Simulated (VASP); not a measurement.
# B5Ru (P6/mmm) in VASP: notebook, part 2 of 2

VASP 6.6.1.

## 4. Relaxation of cell and atoms, PBE

This run uses another cell than the first one, of 7.73 Å³/atom.

The input, INCAR:

```
PREC     = Accurate       # precision mode
ENCUT    = 500            # plane-wave cutoff, eV
EDIFF    = 1E-7           # SCF threshold, eV
ISMEAR   = 0              # smearing method
SIGMA    = 0.1            # smearing width, eV
LREAL    = F              # projectors in reciprocal space
LASPH    = T              # aspherical terms in the spheres
NELM     = 120            # most SCF steps
ALGO     = Normal         # electronic algorithm
ISIF     = 3              # what is computed and relaxed
LWAVE    = F              # write WAVECAR
LCHARG   = F              # write CHGCAR
GGA      = PE             # functional
IBRION   = 2              # ionic algorithm
NSW      = 100            # ionic steps
EDIFFG   = -0.01          # ionic threshold
GGA_COMPAT= F            
NELMIN   = 4
```

The input, KPOINTS:

```
regular mesh
0
Gamma
  12 12 6
```

The input, POSCAR:

```
B5Ru
1.0
    2.9074844861      0.0000000000      0.0000000000
   -1.4537422431      2.5179554261      0.0000000000
    0.0000000000      0.0000000000      6.3315365206
B Ru
5 1
Direct
    0.3333333333      0.6666666667      0.7172215569
    0.6666666667      0.3333333333      0.7172215569
    0.6666666667      0.3333333333      0.2827784431
    0.3333333333      0.6666666667      0.2827784431
    0.0000000000      0.0000000000      0.5000000000
    0.0000000000      0.0000000000      0.0000000000
```

Potentials or basis: VASP PAW PBE potentials, release 64 (B, Ru_pv).

Command:

```
$ cat potpaw_PBE.64/B/POTCAR potpaw_PBE.64/Ru_pv/POTCAR > POTCAR
$ mpirun -np 1 vasp_std > vasp.out
```

OUTCAR:

```text
PREC = Accurate
   ENCUT = 500
   EDIFF = 1E-7
   ISMEAR = 0
   LREAL = F
   LASPH = T
   NELM = 120
   ISIF = 3
   GGA = PE
   IBRION = 2
   NSW = 100
   EDIFFG = -0.01
   NELMIN = 4

 ion  position               nearest neighbor table
   1  0.333  0.667  0.717-   2 1.68   2 1.68   2 1.68   5 2.17   5 2.17   5 2.17   6 2.45   6 2.45
                             6 2.45
   2  0.667  0.333  0.717-   1 1.68   1 1.68   1 1.68   5 2.17   5 2.17   5 2.17   6 2.45   6 2.45
                             6 2.45
   3  0.667  0.333  0.283-   4 1.68   4 1.68   4 1.68   5 2.17   5 2.17   5 2.17   6 2.45   6 2.45
                             6 2.45
   4  0.333  0.667  0.283-   3 1.68   3 1.68   3 1.68   5 2.17   5 2.17   5 2.17   6 2.45   6 2.45
                             6 2.45
   5  0.000  0.000  0.500-   1 2.17   2 2.17   3 2.17   4 2.17   2 2.17   3 2.17   1 2.17   4 2.17
                             2 2.17   3 2.17   1 2.17   4 2.17
[... 408 lines left out ...]

 val. band max:        9.5270677884   @ k =   0.4167   0.0833   0.3333
 cond. band min:       9.5381845628   @ k =   0.2500   0.0000   0.3333
 fundamental gap:      0.0111167744
 Fermi energy:         9.5279961596

 k-point     1 :       0.0000    0.0000    0.0000
  band No.  band energies     occupation
      1     -33.5330      2.00000
      2     -33.3859      2.00000
      3     -33.3859      2.00000
      4      -6.3287      2.00000
      5      -3.5140      2.00000
      6      -0.3604      2.00000
[... 481 lines left out ...]
      5      -1.9814      2.00000
      6       1.6463      2.00000
[... 10 lines left out ...]
     17      11.4777      0.00000
     18      13.0588      0.00000

 [... further k-points ...]

------------------------ aborting loop because EDIFF is reached ----------------------------------------

  FORCE on cell =-STRESS in cart. coord.  units (eV):
  Direction    XX          YY          ZZ          XY          YZ          ZX
  --------------------------------------------------------------------------------------
  -------------------------------------------------------------------------------------
  Total       -0.0311031     -0.0311031      0.0395771      0.0000000     -0.0000000      0.0000000
  in kB       -1.0744634     -1.0744634      1.3671984      0.0000000     -0.0000000      0.0000000
  external PRESSURE =      -0.2605762 kB  Pullay stress =       0.0000000 kB
[... 21 lines left out ...]
  FREE ENERGIE OF THE ION-ELECTRON SYSTEM (eV)
  ---------------------------------------------------
  free  energy   TOTEN  =       -38.9916341432 eV

  energy  without entropy=      -38.9746214717  energy(sigma->0) =      -38.98312781

 reached required accuracy - stopping structural energy minimisation
```

OSZICAR:

```text
N       E                     dE             d eps       ncg     rms          rms(c)
DAV:   1     0.177367893713E+03    0.17737E+03   -0.14998E+04  2744   0.149E+03
DAV:   2    -0.344044282564E+02   -0.21177E+03   -0.20713E+03  3084   0.376E+02
DAV:   3    -0.447248355382E+02   -0.10320E+02   -0.98823E+01  3670   0.707E+01
[... 54 lines left out ...]
DAV:   3    -0.389916570764E+02    0.11456E-03   -0.10803E-03  3378   0.235E-01    0.339E-02
DAV:   4    -0.389916347082E+02    0.22368E-04   -0.11180E-04  3364   0.728E-02    0.979E-03
DAV:   5    -0.389916341691E+02    0.53915E-06   -0.43832E-06  3098   0.172E-02    0.352E-03
DAV:   6    -0.389916341642E+02    0.49322E-08   -0.10082E-06  3340   0.681E-03    0.183E-03
DAV:   7    -0.389916341432E+02    0.20926E-07   -0.82408E-08  1454   0.235E-03
   6 F= -.38991634E+02 E0= -.38983128E+02  d E =-.513956E-04
```

CONTCAR:

```text
B5Ru
   1.00000000000000
     2.9055085272620453    0.0000000000000394   -0.0000000000000000
    -1.4527542636809547    2.5162441955494206    0.0000000000000000
     0.0000000000000000   -0.0000000000000000    6.3437767251284951
  B               Ru
     5     1
Direct
     0.3333333332999970    0.6666666667000030    0.7154726097499023
     0.6666666667000030    0.3333333332999970    0.7154726097499023
     0.6666666667000030    0.3333333332999970    0.2845273902500977
     0.3333333332999970    0.6666666667000030    0.2845273902500977
     0.0000000000000000    0.0000000000000000    0.5000000000000000
     0.0000000000000000    0.0000000000000000    1.0000000000000000

  0.00000000E+00  0.00000000E+00  0.00000000E+00
  0.00000000E+00  0.00000000E+00  0.00000000E+00
  0.00000000E+00  0.00000000E+00  0.00000000E+00
  0.00000000E+00  0.00000000E+00  0.00000000E+00
  0.00000000E+00  0.00000000E+00  0.00000000E+00
  0.00000000E+00  0.00000000E+00  0.00000000E+00
```

Run time: 4.7 min. Hardware: 1 thread of AMD EPYC (Zen 3), shared host; peak memory 0.18 GiB.

What came out:

| Item | Value |
| --- | --- |
| Free energy | -38.9916 eV |
| Relaxed volume | 7.73 Å³/atom |
| Relaxed cell | a = 2.906 Å, b = 2.906 Å, c = 6.344 Å, α = 90.00°, β = 90.00°, γ = 120.00° |
| Space group after relaxing (to 0.1 Å) | P6/mmm (No. 191) |
| Energy gained by relaxing | 0.4 meV/atom |
| Ionic steps | 6 |
| Pressure after relaxing | 0.0 GPa |
| Largest force after relaxing | 0.005 eV/Å |
| Band gap on the k mesh | zero (an odd number of electrons rules out a gap without spin polarisation) |

Forces in eV/Å, atoms in the order of the input:
```
B    0.000  0.000  0.005
B    0.000  0.000  0.005
B    0.000  0.000 -0.005
B    0.000  0.000 -0.005
B    0.000  0.000  0.000
Ru   0.000  0.000  0.000
```

Stress tensor (GPa, compression positive):
```
-0.11  0.00  0.00
 0.00 -0.11  0.00
 0.00  0.00  0.14
```

Step by step:
```csv
step,energy change (eV),largest force (eV/Å),pressure (GPa),volume (Å³)
1,0.0000,0.0885,0.35,46.35
2,-0.0014,0.0501,-0.29,46.47
3,-0.0016,0.0291,-0.64,46.53
4,-0.0021,0.0068,0.18,46.36
5,-0.0021,0.0101,0.06,46.38
6,-0.0022,0.0048,-0.03,46.38
```

Final structure:
```cif
data_structure
_symmetry_space_group_name_H-M 'P 1'
_symmetry_Int_Tables_number 1
_cell_length_a 2.9055
_cell_length_b 2.9055
_cell_length_c 6.3438
_cell_angle_alpha 90.000
_cell_angle_beta 90.000
_cell_angle_gamma 120.000
_cell_volume 46.38
loop_
_atom_site_label
_atom_site_type_symbol
_atom_site_fract_x
_atom_site_fract_y
_atom_site_fract_z
_atom_site_occupancy
B1 B 0.33333 0.66667 0.71547 1
B2 B 0.66667 0.33333 0.71547 1
B3 B 0.66667 0.33333 0.28453 1
B4 B 0.33333 0.66667 0.28453 1
B5 B 0.00000 0.00000 0.50000 1
Ru1 Ru 0.00000 0.00000 0.00000 1
```

Levels at points of the mesh, in eV from the Fermi level:
```
           k point  band 10  band 11  band 12  band 13  band 14  band 15  band 16  band 17  band 18
(0.00, 0.00, 0.00)    -3.21    -1.38    -1.38    -0.23    -0.23     0.20     0.20     1.57     1.57
(0.50, 0.00, 0.00)    -4.68    -4.48    -2.82    -2.69     0.44     0.54     1.38     1.38     2.98
(0.00, 0.00, 0.50)    -2.82    -1.48    -1.48    -0.78    -0.78     0.75     0.75     2.02     2.02
(0.50, 0.00, 0.50)    -5.21    -3.18    -2.14    -1.11    -0.79    -0.56     0.44     2.36     2.61
```

Caveat: an odd number of electrons without spin polarisation forces a metal; a magnetic or distorted state may lie lower.

## 5. Summary

```csv
task,cell,k mesh,gap on the mesh (eV),pressure (GPa),relaxed volume (Å³/atom)
relaxation of cell and atoms,"relaxed from a = 2.807, b = 2.807, c = 6.311 Å, angles 90.0, 90.0, 120.0°, 6 atoms, atomic positions A",6 × 6 × 4,none,0.2,7.73
single point,"a = 2.907, b = 2.907, c = 6.332 Å, angles 90.0, 90.0, 120.0°, 6 atoms, atomic positions B",6 × 6 × 4,none,0.2,-
relaxation of cell and atoms,"relaxed from a = 2.907, b = 2.907, c = 6.332 Å, angles 90.0, 90.0, 120.0°, 6 atoms, atomic positions B",12 × 12 × 6,none,0.0,7.73
```

Alike in all rows: level PBE; potentials or basis VASP PAW PBE potentials, release 64 (B, Ru_pv); no spin polarisation; cutoff (eV) 500; smearing gaussian 0.1 eV.

Caveats: some runs use coarse meshes; an odd number of electrons without spin polarisation forces a metal; a magnetic or distorted state may lie lower.

Total energies depend on the potentials used, so only differences within one code and one set of settings carry meaning.

The gap in the log of VASP goes by the Fermi energy; the results here count the filled bands.